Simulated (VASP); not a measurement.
# Pb (P6_3/mmc) in VASP: notebook

The runs below take Pb through single point, with PBE.

Program: VASP 6.6.1. These are calculated values, not measurements. Logs are shortened: lines on timing, memory, paths and dates and some standing lists are left out, and cuts for length are marked.

## (1) The cell of the first run

It takes space group P6_3/mmc (No. 194, hexagonal). The conventional cell has a = 3.680 Å, b = 3.680 Å, c = 11.657 Å, α = 90.00°, β = 90.00°, γ = 120.00°. Within 4.7 Å of Pb (site symmetry -3m) lie 12 Pb at 3.61 to 3.68 Å. Within 4.7 Å of Pb (site symmetry -6m2) lie 12 Pb at 3.61 to 3.68 Å.

This isn't the form of Pb at room conditions, which is fcc.

## (2) Single point, PBE (strained)

The input, INCAR:

```
SYSTEM = Pb
ALGO = Fast ; EDIFF = 1E-6
ENCUT = 520 ; GGA = PE
ISIF = 2 ; ISMEAR = 0
LASPH = .TRUE. ; LCHARG = .FALSE.
LREAL = .FALSE. ; LWAVE = .FALSE.
NBANDS = 36 ; NELM = 100
PREC = Accurate ; SIGMA = 0.1
```

The input, KPOINTS:

```
k-points
0
G
  15 15 4
  0 0 0
```

The input, POSCAR:

```
Pb
1.0
    3.6797906892      0.0000000000      0.0000000000
   -1.8398953445      3.1867922175      0.0000000000
    0.0000000000      0.0000000000     11.6573247195
Pb
4
Direct
    0.0000000000      0.0000000000      0.0000000000
    0.3333333300      0.6666666700      0.2500000000
    0.0000000000      0.0000000000      0.5000000000
    0.6666666700      0.3333333300      0.7500000000
```

Potentials or basis: VASP PAW PBE potentials, release 64 (Pb_d).

Run with:

```console
cat potpaw_PBE.64/Pb_d/POTCAR > POTCAR
mpirun -np 1 vasp_std > vasp.out
```

OUTCAR:

```text
SYSTEM = Pb
   EDIFF = 1E-6
   ENCUT = 520
   GGA = PE
   ISIF = 2
   ISMEAR = 0
   LASPH = .TRUE.
   LREAL = .FALSE.
   NELM = 100
   PREC = Accurate

 ion  position               nearest neighbor table
   1  0.000  0.000  0.000-   2 3.61   4 3.61   2 3.61   4 3.61   4 3.61   2 3.61
   2  0.333  0.667  0.250-   1 3.61   3 3.61   1 3.61   3 3.61   1 3.61   3 3.61
   3  0.000  0.000  0.500-   2 3.61   4 3.61   2 3.61   4 3.61   4 3.61   2 3.61
   4  0.667  0.333  0.750-   1 3.61   3 3.61   1 3.61   3 3.61   1 3.61   3 3.61

  LATTYP: Found a hexagonal cell.
 ALAT       =     3.6797906892
 C/A-ratio  =     3.1679314679

  Lattice vectors:

 A1 = (   3.6797906892,   0.0000000000,   0.0000000000)
 A2 = (  -1.8398953445,   3.1867922175,   0.0000000000)
 A3 = (   0.0000000000,   0.0000000000,  11.6573247195)

Analysis of symmetry for initial positions (statically):
=====================================================================
 Subroutine PRICEL returns:
 Original cell was already a primitive cell.

 Routine SETGRP: Setting up the symmetry group for a
 hexagonal supercell.

 Subroutine GETGRP returns: Found 24 space group operations
 (whereof 12 operations were pure point group operations)
 out of a pool of 24 trial point group operations.

The static configuration has the point symmetry D_3d.
 The point group associated with its full space group is D_6h.

Analysis of symmetry for dynamics (positions and initial velocities):
=====================================================================
 Subroutine PRICEL returns:
 Original cell was already a primitive cell.

 Routine SETGRP: Setting up the symmetry group for a
 hexagonal supercell.

 Subroutine GETGRP returns: Found 24 space group operations
 (whereof 12 operations were pure point group operations)
 out of a pool of 24 trial point group operations.

The dynamic configuration has the point symmetry D_3d.
 The point group associated with its full space group is D_6h.

 Subroutine INISYM returns: Found 24 space group operations
 (whereof 12 operations are pure point group operations),
 and found     1 'primitive' translations

----------------------------------------------------------------------------------------

                                     Primitive cell

  volume of cell :     136.7023

  direct lattice vectors                    reciprocal lattice vectors
     3.679790689  0.000000000  0.000000000     0.271754587  0.156897584  0.000000000
    -1.839895344  3.186792217  0.000000000     0.000000000  0.313795168  0.000000000
     0.000000000  0.000000000 11.657324720     0.000000000  0.000000000  0.085782975

  length of vectors
     3.679790689  3.679790689 11.657324720     0.313795168  0.313795168  0.085782975

  position of ions in fractional coordinates (direct lattice)
     0.000000000  0.000000000  0.000000000
     0.333333330  0.666666670  0.250000000
     0.000000000  0.000000000  0.500000000
     0.666666670  0.333333330  0.750000000

  ion indices of the primitive-cell ions
   primitive index   ion index
                 1           1
                 2           2
                 3           3
                 4           4

----------------------------------------------------------------------------------------

 KPOINTS: k-points

Automatic generation of k-mesh.
 Grid dimensions read from file:
 generate k-points for:   15   15    4

 Generating k-lattice:

  Cartesian coordinates                     Fractional coordinates (reciprocal lattice)
     0.018116972  0.010459839  0.000000000     0.066666667  0.000000000  0.000000000
     0.000000000  0.020919678  0.000000000     0.000000000  0.066666667  0.000000000
     0.000000000  0.000000000  0.021445744     0.000000000  0.000000000  0.250000000

  Length of vectors
     0.020919678  0.020919678  0.021445744

  Shift w.r.t. Gamma in fractional coordinates (k-lattice)
     0.000000000  0.000000000  0.000000000

 Subroutine IBZKPT returns following result:
 ===========================================

 Found     81 irreducible k-points:

 Following reciprocal coordinates:
            Coordinates               Weight
  0.000000  0.000000  0.000000      1.000000
  0.066667 -0.000000  0.000000      6.000000
  0.133333  0.000000  0.000000      6.000000
  0.200000  0.000000  0.000000      6.000000
  0.266667  0.000000  0.000000      6.000000
  0.333333  0.000000  0.000000      6.000000
[... 16 lines left out ...]
  0.333333  0.200000  0.000000     12.000000
  0.400000  0.200000  0.000000      6.000000
 [... further k-points ...]
   k-points           NKPTS =     81   k-points in BZ     NKDIM =     81   number of bands    NBANDS=     36
   number of dos      NEDOS =    301   number of ions     NIONS =      4
   total plane-waves  NPLWV =  70560
   dimension x,y,z NGX =    28 NGY =   28 NGZ =   90
   dimension x,y,z NGXF=    56 NGYF=   56 NGZF=  180
   ions per type =               4
   NGX,Y,Z   is equivalent  to a cutoff of  12.65, 12.65, 12.83 a.u.
   NGXF,Y,Z  is equivalent  to a cutoff of  25.30, 25.30, 25.67 a.u.
 SYSTEM =  Pb
   PREC   = accura    normal or accurate (medium, high low for compatibility)
   ISTART =      0    job   : 0-new  1-cont  2-samecut
   ICHARG =      2    charge: 1-file 2-atom 10-const
   ISPIN  =      1    spin polarized calculation?
   LNONCOLLINEAR =      F non collinear calculations
   LSORBIT =      F    spin-orbit coupling
   LASPH  =      T    aspherical Exc in radial PAW
   ENCUT  =  520.0 eV  38.22 Ry    6.18 a.u.   6.84  6.84 21.67*2*pi/ulx,y,z
   NELM   =    100;   NELMIN=  2; NELMDL= -5     # of ELM steps
   EDIFF  = 0.1E-05   stopping-criterion for ELM
   LREAL  =      F    real-space projection
   EDIFFG = 0.1E-04   stopping-criterion for IOM
   NSW    =      0    number of steps for IOM
   IBRION =     -1    ionic relax: 0-MD 1-quasi-New 2-CG
   NFREE  =      0    steps in history (QN), initial steepest desc. (CG)
   ISIF   =      2    stress and relaxation
   ISYM   =      2    0-nonsym 1-usesym 2-fastsym
   POTIM  = 0.5000    time-step for ionic-motion
   TEBEG  =    0.0;   TEEND  =   0.0 temperature during run
   PSTRESS=    0.0 pullay stress
   NELECT =      56.0000    total number of electrons
   NUPDOWN=      -1.0000    fix difference up-down
   EMIN   =  10.00;   EMAX   =-10.00  energy-range for DOS
   EFERMI =   0.00;   METHOD = LEGACY
   ISMEAR =     0;   SIGMA  =   0.10  broadening in eV -4-tet -1-fermi 0-gaus
   EFERMI_NEDOS =   21; number of points for ismear=-14 and -15
   IALGO  =     68    algorithm
   IMIX   =      4    mixing-type and parameters
     AMIX     =   0.40;   BMIX     =  1.00
     AMIX_MAG =   1.60;   BMIX_MAG =  1.00
  volume/ion in A,a.u.               =      34.18       230.63
  Fermi-wavevector in a.u.,A,eV,Ry     =   1.215847  2.297618 20.113273  1.478284
  Thomas-Fermi vector in A             =   2.351220
   LORBIT       =      0    0 simple, 1 ext, 2 COOP (PROOUT), +10 PAW based schemes
   GGA     = PE    functional components
   LHFCALC =     F    Hartree Fock is set to
   AEXX    =    0.0000 exact exchange contribution
   IVDW    =     0    specifies the selected vdW correction
   LEPSILON=     F    determine dielectric tensor
   LRPA    =     F    only Hartree local field effects (RPA)
 non-spin polarized calculation
 RMM-DIIS sequential band-by-band and
 Gauss-broadening in eV      SIGMA  =   0.10
  energy-cutoff  :      520.00
  volume of cell :      136.70
 maximum number of plane-waves:      3710
 NGX is ok and might be reduce to    28

 number of electron      55.9999997 magnetization

 Free energy of the ion-electron system (eV)
  ---------------------------------------------------
  ext. energy  EPLUGINS =         0.00000000
  ---------------------------------------------------
  free energy    TOTEN  =       -14.16737967 eV

  energy without entropy =      -14.15689052  energy(sigma->0) =      -14.16213510

 E-fermi :   6.0116     XC(G=0):  -9.6252

 val. band max:        6.0113650158   @ k =   0.3333   0.3333   0.2500
 cond. band min:       6.0191522467   @ k =   0.2667   0.0000   0.5000
 fundamental gap:      0.0077872308
 Fermi energy:         6.0116055992

 k-point     1 :       0.0000    0.0000    0.0000
  band No.  band energies     occupation
      1     -11.0041      2.00000
      2     -10.9982      2.00000
      3     -10.9982      2.00000
      4     -10.9956      2.00000
      5     -10.9956      2.00000
      6     -10.9927      2.00000
[... 28 lines left out ...]
     35      12.2938      0.00000
     36      12.9335      0.00000

 k-point     2 :       0.0667   -0.0000    0.0000
  band No.  band energies     occupation
      1     -11.0036      2.00000
      2     -11.0019      2.00000
      3     -10.9968      2.00000
      4     -10.9919      2.00000
      5     -10.9916      2.00000
      6     -10.9916      2.00000
[... 28 lines left out ...]
     35      12.3688      0.00000
     36      12.7966      0.00000

 k-point     3 :       0.1333    0.0000    0.0000
  band No.  band energies     occupation
      1     -11.0149      2.00000
      2     -11.0097      2.00000
      3     -11.0027      2.00000
      4     -10.9855      2.00000
      5     -10.9831      2.00000
      6     -10.9815      2.00000
[... 28 lines left out ...]
     35      12.3680      0.00000
     36      12.3907      0.00000

 k-point     4 :       0.2000    0.0000    0.0000
  band No.  band energies     occupation
      1     -11.0338      2.00000
      2     -11.0181      2.00000
      3     -11.0131      2.00000
      4     -10.9847      2.00000
      5     -10.9816      2.00000
      6     -10.9794      2.00000
[... 28 lines left out ...]
     35      11.7410      0.00000
     36      12.1332      0.00000

 k-point     5 :       0.2667    0.0000    0.0000
  band No.  band energies     occupation
      1     -11.0536      2.00000
      2     -11.0266      2.00000
      3     -11.0266      2.00000
      4     -10.9902      2.00000
      5     -10.9888      2.00000
      6     -10.9840      2.00000
[... 655 lines left out ...]
 k-point    22 :       0.2667    0.2000    0.0000
  band No.  band energies     occupation
      1     -11.0403      2.00000
      2     -11.0343      2.00000
      3     -11.0039      2.00000
      4     -11.0034      2.00000
      5     -10.9841      2.00000
      6     -10.9784      2.00000
[... 28 lines left out ...]
     35       9.6204      0.00000
     36       9.8035      0.00000

 k-point    23 :       0.3333    0.2000    0.0000
  band No.  band energies     occupation
      1     -11.0451      2.00000
      2     -11.0377      2.00000
      3     -11.0158      2.00000
      4     -10.9996      2.00000
      5     -10.9899      2.00000
      6     -10.9792      2.00000
[... 28 lines left out ...]
     35       9.4980      0.00000
     36      10.1790      0.00000

 k-point    24 :       0.4000    0.2000    0.0000
  band No.  band energies     occupation
      1     -11.0466      2.00000
      2     -11.0391      2.00000
      3     -11.0202      2.00000
      4     -10.9963      2.00000
      5     -10.9922      2.00000
      6     -10.9840      2.00000
[... 28 lines left out ...]
     35       9.5216      0.00000
     36      10.3452      0.00000

 [... further k-points ...]

------------------------ aborting loop because EDIFF is reached ----------------------------------------

  FORCE on cell =-STRESS in cart. coord.  units (eV):
  Direction    XX          YY          ZZ          XY          YZ          ZX
  --------------------------------------------------------------------------------------
  -------------------------------------------------------------------------------------
  Total       -2.2598369     -2.2598369     -1.2756975     -0.0000000      0.0000000      0.0000000
  in kB      -26.4857279    -26.4857279    -14.9514231     -0.0000000      0.0000000      0.0000000
  external PRESSURE =     -22.6409596 kB  Pullay stress =       0.0000000 kB

 VOLUME and BASIS-vectors are now :
 -----------------------------------------------------------------------------
  energy-cutoff  :      520.00
  volume of cell :      136.70
      direct lattice vectors                 reciprocal lattice vectors
     3.679790689  0.000000000  0.000000000     0.271754587  0.156897584  0.000000000
    -1.839895344  3.186792217  0.000000000     0.000000000  0.313795168  0.000000000
     0.000000000  0.000000000 11.657324720     0.000000000  0.000000000  0.085782975

 POSITION                                       TOTAL-FORCE (eV/Angst)
 -----------------------------------------------------------------------------------
      0.00000      0.00000      0.00000         0.000000      0.000000     -0.000000
     -0.00000      2.12453      2.91433        -0.000000     -0.000000      0.000000
      0.00000      0.00000      5.82866         0.000000      0.000000     -0.000000
      1.83990      1.06226      8.74299         0.000000      0.000000      0.000000
 -----------------------------------------------------------------------------------
    total drift:                               -0.000000      0.000000      0.000000

  FREE ENERGIE OF THE ION-ELECTRON SYSTEM (eV)
  ---------------------------------------------------
  free  energy   TOTEN  =       -14.1673796734 eV

  energy  without entropy=      -14.1568905168  energy(sigma->0) =      -14.16213510
```

Wall time 7.3 min (1 thread of Intel Xeon Platinum 8259CL at 2.50GHz (Skylake/Cascade Lake), shared host); peak memory 0.43 GiB.

What came out:

```yaml
Free_energy: -14.1674 eV
Pressure: -2.3 GPa
Band_gap_on_the_k_mesh: zero (bands 28 and 29 overlap by 6.51 eV)
```

Caveat: the cell differs from its parent crystal (strained); spin-orbit coupling is left out, which moves the levels of the heavy elements.

[end of part 1 of 2]
